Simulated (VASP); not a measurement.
Here is a VASP 6.6.1 calculation.

The input INCAR:

```
PREC = Accurate
ENCUT = 500
EDIFF = 1E-8
ISMEAR = 0
SIGMA = 0.01
LREAL = F
LASPH = T
NELM = 120
ALGO = Normal
ISIF = 2
LWAVE = F
LCHARG = T
GGA = PE
NBANDS = 15
IBRION = 8
NSW = 1
LEPSILON = T
GGA_COMPAT = F
```

Contents of KPOINTS:

```
Automatic mesh
0
Gamma
  6 6 6
```

File POSCAR:

```
KCl
1.0
    0.0000000000      3.1908128661      3.1908128661
    3.1908128661      0.0000000000      3.1908128661
    3.1908128661      3.1908128661      0.0000000000
K Cl
1 1
Direct
    0.0000000000      0.0000000000      0.0000000000
    0.5000000000      0.5000000000      0.5000000000
```

Potentials or basis: VASP PAW PBE potentials, release 64 (K_sv, Cl).

The run is started by

```bash
$ cat potpaw_PBE.64/K_sv/POTCAR potpaw_PBE.64/Cl/POTCAR > POTCAR
$ mpirun -np 1 vasp_std > vasp.out
```

Predict the electronic dielectric tensor (diagonal).

2.28.

Estimate the Born charges (mean of the diagonal).

K +1.13; Cl -1.13 e.

What does it give for the highest phonon frequency at Γ, LO-TO splitting left out?

126 cm⁻¹.

Phonon frequencies in cm⁻¹ (negative: imaginary):
| q point | frequencies |
| --- | --- |
| (0.000, 0.000, 0.000) | 0 0 0 126 126 126 |

The PBE phonon run behind this took 7.4 min of wall time on one MPI rank of Intel Xeon 8481C. The host was shared with other jobs, which can slow a run.
